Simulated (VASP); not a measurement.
A run of VASP 6.6.1 is set up as follows.

Contents of POSCAR:

```
ZnSe
1.0
    0.0000000000      2.8332277306      2.8332277306
    2.8332277306      0.0000000000      2.8332277306
    2.8332277306      2.8332277306      0.0000000000
Zn Se
1 1
Direct
    0.0000000000      0.0000000000      0.0000000000
    0.2500000000      0.2500000000      0.2500000000
```

The input INCAR.step1:

```
  PREC = Accurate
  ENCUT = 550
  ISMEAR = 0
  SIGMA = 0.02
  LREAL = F
  LASPH = T
  NELM = 120
  NBANDS = 16
  GGA = PE
  ALGO = Normal
  EDIFF = 1E-5
  LWAVE = T
  LCHARG = F
  GGA_COMPAT = F
```

The input INCAR.step2:

```
  PREC = Accurate
  ENCUT = 550
  EDIFF = 1E-6
  ISMEAR = 0
  SIGMA = 0.02
  LREAL = F
  LASPH = T
  NELM = 120
  ALGO = Normal
  ISIF = 2
  LWAVE = F
  LCHARG = F
  METAGGA = R2SCAN
  LMIXTAU = T
  NBANDS = 16
  ISTART = 1
  GGA_COMPAT = F
```

KPOINTS

```
regular mesh
0
Gamma
  8 8 8
```

Potentials or basis: VASP PAW PBE potentials, release 64 (Zn, Se).

Command:

```sh
$ cat potpaw_PBE.64/Zn/POTCAR potpaw_PBE.64/Se/POTCAR > POTCAR
$ cp INCAR.step1 INCAR
$ mpirun -np 1 vasp_std > vasp.out
$ cp INCAR.step2 INCAR
$ mpirun -np 1 vasp_std > vasp.out
```

Q: Estimate the pressure.

A: 0.1 GPa.

Q: Predict the band gap on the k mesh.

A: 1.87 eV.

Caveat: the PAW data sets were made with another functional, which shifts forces and pressure a little.

The r2SCAN single point behind this (2 atoms in its input) needed 2.8 min of wall time on one MPI rank of Intel Xeon (Emerald Rapids). The host was shared with other jobs.
